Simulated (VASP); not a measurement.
# GaAs (F-43m) in VASP: elastic constants with PBE

Aim: the elastic constants of GaAs with PBE.

Everything below comes from runs of VASP 6.6.1. Logs are shortened: lines on timing, memory, paths and dates and some standing lists are left out, and cuts for length are marked.

## Step 1: The cell of the first run

It takes space group F-43m (No. 216, cubic). Conventional cell: a = 5.654 Å, b = 5.654 Å, c = 5.654 Å, α = 90.00°, β = 90.00°, γ = 90.00°. Within 3.2 Å of As (site symmetry -43m) lie 4 Ga at 2.45 Å. Within 3.2 Å of Ga (site symmetry -43m) lie 4 As at 2.45 Å.

## Step 2: Elastic constants, PBE

Contents of INCAR:

```
SYSTEM = GaAs
PREC = Accurate
ENCUT = 600
EDIFF = 1E-8
ISMEAR = 0
SIGMA = 0.01
LREAL = .FALSE.
LASPH = .TRUE.
NELM = 60
ALGO = Normal
ISIF = 3
LWAVE = .FALSE.
LCHARG = .FALSE.
GGA = PE
IBRION = 6
NFREE = 2
POTIM = 0.015
NSW = 1
```

Contents of KPOINTS:

```
Automatic mesh
0
G
  7 7 7
  0 0 0
```

Contents of POSCAR:

```
GaAs
1.0
    0.0000000000      2.8268500000      2.8268500000
    2.8268500000      0.0000000000      2.8268500000
    2.8268500000      2.8268500000      0.0000000000
As Ga
1 1
Direct
    0.7500000000      0.7500000000      0.7500000000
    0.0000000000      0.0000000000      0.0000000000
```

Potentials or basis: VASP PAW PBE potentials, release 64 (As, Ga_d).

On the command line:

```sh
$ cat potpaw_PBE.64/As/POTCAR potpaw_PBE.64/Ga_d/POTCAR > POTCAR
$ mpirun -np 1 vasp_std > vasp.out
```

OUTCAR:

```text
SYSTEM = GaAs
   PREC = Accurate
   ENCUT = 600
   EDIFF = 1E-8
   ISMEAR = 0
   LREAL = .FALSE.
   LASPH = .TRUE.
   NELM = 60
   ISIF = 3
   GGA = PE
   IBRION = 6
   NFREE = 2
   POTIM = 0.015
   NSW = 1

 ion  position               nearest neighbor table
   1  0.750  0.750  0.750-   2 2.45   2 2.45   2 2.45   2 2.45
   2  0.000  0.000  0.000-   1 2.45   1 2.45   1 2.45   1 2.45

  LATTYP: Found a face centered cubic cell.
 ALAT       =     5.6537000000

  Lattice vectors:

 A1 = (   0.0000000000,   2.8268500000,   2.8268500000)
 A2 = (   2.8268500000,   0.0000000000,   2.8268500000)
 A3 = (   2.8268500000,   2.8268500000,   0.0000000000)

Analysis of symmetry for initial positions (statically):
=====================================================================
 Subroutine PRICEL returns:
 Original cell was already a primitive cell.

 Routine SETGRP: Setting up the symmetry group for a
 face centered cubic supercell.

 Subroutine GETGRP returns: Found 24 space group operations
 (whereof 24 operations were pure point group operations)
 out of a pool of 48 trial point group operations.

The static configuration has the point symmetry T_d .

Analysis of symmetry for dynamics (positions and initial velocities):
=====================================================================
 Subroutine PRICEL returns:
 Original cell was already a primitive cell.

 Routine SETGRP: Setting up the symmetry group for a
 face centered cubic supercell.

 Subroutine GETGRP returns: Found 24 space group operations
 (whereof 24 operations were pure point group operations)
 out of a pool of 48 trial point group operations.

The dynamic configuration has the point symmetry T_d .

[... 711 lines left out ...]
      1     -10.9047      2.00000
      2     -10.8707      2.00000
      3     -10.8674      2.00000
      4     -10.8028      2.00000
      5     -10.7965      2.00000
      6      -8.4742      2.00000
      7       1.6361      2.00000
      8       3.0934      2.00000
      9       3.1582      2.00000
     10       6.4473      0.00000
     11       6.9710      0.00000
     12       8.8465      0.00000
     13       8.8842      0.00000

 [... further k-points ...]

------------------------ aborting loop because EDIFF is reached ----------------------------------------

  FORCE on cell =-STRESS in cart. coord.  units (eV):
  Direction    XX          YY          ZZ          XY          YZ          ZX
  --------------------------------------------------------------------------------------
  -------------------------------------------------------------------------------------
  Total        0.9695399      0.9720624      0.9720624      0.0000000      0.1187782      0.0000000
  in kB       34.3825432     34.4719961     34.4719961      0.0000000      4.2122004      0.0000000
  external PRESSURE =      34.4421785 kB  Pullay stress =       0.0000000 kB
[... 17 lines left out ...]
  FREE ENERGIE OF THE ION-ELECTRON SYSTEM (eV)
  ---------------------------------------------------
  free  energy   TOTEN  =        -8.2400443654 eV

  energy  without entropy=       -8.2400443654  energy(sigma->0) =       -8.24004437

 INTERNAL STRAIN TENSORS FROM STRAINED CELLS
 ============================================

 INTERNAL STRAIN TENSOR FOR ION    1 for displacements in x,y,z  (eV/Angst):
          X           Y           Z          XY          YZ          ZX
  --------------------------------------------------------------------------------
  x    -0.00000     0.00000    -0.00000    -0.00000     7.91455     0.00000
  y    -0.00000    -0.00000     0.00000     0.00000    -0.00000     7.91473
  z    -0.00000     0.00000     0.00000     7.91465     0.00000     0.00000

 INTERNAL STRAIN TENSORS FROM DISPLACED ATOMS
 ============================================

 INTERNAL STRAIN TENSOR FOR ION    1 for displacements in x,y,z  (eV/Angst):
          X           Y           Z          XY          YZ          ZX
  --------------------------------------------------------------------------------
  x     0.00000    -0.00000    -0.00000     0.00000     7.90427     0.00000
  y     0.00000     0.00000     0.00000     0.00000     0.00000     7.90427
  z    -0.00000    -0.00000     0.00000     7.90427     0.00000     0.00000

 INTERNAL STRAIN TENSOR FOR ION    2 for displacements in x,y,z  (eV/Angst):
          X           Y           Z          XY          YZ          ZX
  --------------------------------------------------------------------------------
  x     0.00000     0.00000     0.00000     0.00000    -7.91049     0.00000
  y     0.00000     0.00000     0.00000     0.00000     0.00000    -7.91049
  z     0.00000     0.00000     0.00000    -7.91049     0.00000     0.00000

 Eigenvectors and eigenvalues of the dynamical matrix
 ----------------------------------------------------

   1 f  =    8.051810 THz    50.591014 2PiTHz  268.579470 cm-1    33.299595 meV
             X         Y         Z           dx          dy          dz
      4.240275  4.240275  4.240275     0.000000    0.693862    0.000000
      0.000000  0.000000  0.000000     0.000000   -0.720108    0.000000
[... 21 lines left out ...]
   6 f/i=    0.004705 THz     0.029563 2PiTHz    0.156947 cm-1     0.019459 meV
             X         Y         Z           dx          dy          dz
      4.240275  4.240275  4.240275     0.000000    0.000000    0.720108
      0.000000  0.000000  0.000000     0.000000    0.000000    0.693862

--------------------------------------------------------------------------------------------------------

 ELASTIC MODULI CONTR FROM IONIC RELAXATION (kBar)
 Direction    XX          YY          ZZ          XY          YZ          ZX
 --------------------------------------------------------------------------------
 XX          -0.0000     -0.0000     -0.0000      0.0000     -0.0000      0.0000
 YY          -0.0000     -0.0000     -0.0000      0.0000      0.0000     -0.0000
 ZZ          -0.0000     -0.0000     -0.0000     -0.0000      0.0000      0.0000
 XY           0.0000      0.0000     -0.0000   -231.4666     -0.0000     -0.0000
 YZ          -0.0000      0.0000      0.0000     -0.0000   -231.4666     -0.0000
 ZX           0.0000     -0.0000      0.0000     -0.0000     -0.0000   -231.4666
 --------------------------------------------------------------------------------

 TOTAL ELASTIC MODULI (kBar)
 Direction    XX          YY          ZZ          XY          YZ          ZX
 --------------------------------------------------------------------------------
 XX        1126.6899    535.6605    535.6605      0.0000     -0.0000      0.0000
 YY         535.6605   1126.6899    535.6605      0.0000      0.0000      0.0000
 ZZ         535.6605    535.6605   1126.6899     -0.0000      0.0000      0.0000
 XY           0.0000      0.0000     -0.0000    551.7788     -0.0000     -0.0000
 YZ          -0.0000      0.0000      0.0000     -0.0000    551.7788     -0.0000
 ZX           0.0000      0.0000      0.0000     -0.0000     -0.0000    551.7788
 --------------------------------------------------------------------------------
```

OSZICAR:

```text
N       E                     dE             d eps       ncg     rms          rms(c)
DAV:   1     0.871251302102E+02    0.87125E+02   -0.98540E+03   520   0.213E+03
DAV:   2    -0.157519929520E+01   -0.88700E+02   -0.85067E+02   583   0.348E+02
DAV:   3    -0.828592455035E+01   -0.67107E+01   -0.66782E+01   650   0.784E+01
[... 209 lines left out ...]
DAV:   2    -0.823996348744E+01   -0.37495E-02   -0.37325E-02  2108   0.178E+00    0.433E-02
DAV:   3    -0.824003915299E+01   -0.75666E-04   -0.84241E-04  2180   0.258E-01    0.222E-02
DAV:   4    -0.824004337553E+01   -0.42225E-05   -0.33348E-05  1957   0.601E-02    0.457E-03
DAV:   5    -0.824004437070E+01   -0.99518E-06   -0.30095E-06  1842   0.174E-02    0.153E-03
DAV:   6    -0.824004435812E+01    0.12581E-07   -0.24625E-07  2050   0.538E-03    0.327E-04
DAV:   7    -0.824004436541E+01   -0.72846E-08   -0.24427E-08  1794   0.184E-03
  17 F= -.82400444E+01 E0= -.82400444E+01  d E =-.104113E-38
```

It took 7.8 min on 1 thread of Intel Xeon Platinum 8259CL at 2.50GHz (Skylake/Cascade Lake), shared host; peak memory 0.28 GiB.

Results:

```
Elastic constants C11, C12, C44                         : 116, 57, 55 GPa
Voigt bulk modulus                                      : 77 GPa
Highest phonon frequency at Γ, LO-TO splitting left out : 269 cm⁻¹
```

Phonon frequencies in cm⁻¹ (negative: imaginary):
| q point | frequencies |
| --- | --- |
| (0.000, 0.000, 0.000) | 0 0 0 269 269 269 |

Elastic tensor in Voigt notation (GPa, in the Cartesian axes of the cell as first typed):
```
116  57  57   0   0   0
 57 116  57   0   0   0
 57  57 116   0   0   0
  0   0   0  55   0   0
  0   0   0   0  55   0
  0   0   0   0   0  55
```

Clamped-ion elastic tensor (GPa):
```
116  57  57   0   0   0
 57 116  57   0   0   0
 57  57 116   0   0   0
  0   0   0  78   0   0
  0   0   0   0  78   0
  0   0   0   0   0  78
```

Note on the elastic constants: the cell is under a pressure of 3.4 GPa, the mean of the first three numbers on OUTCAR's first "in kB" line. That line isn't among those quoted here. By the convention of its IBRION = 6 tables, VASP leaves the pressure out of the nine constants of the upper-left block (C11, C12, …, C33). The slopes of stress against strain, which give the moduli and decide stability, include it. So 3.4 GPa was added to those nine, and the others, such as C44, are unchanged. That makes C11 116 GPa in place of 113, and the Voigt bulk modulus 77 GPa in place of 73. The table in the OUTCAR excerpt is as VASP printed it.

Caveat: the cell is under stress, which shifts elastic constants.
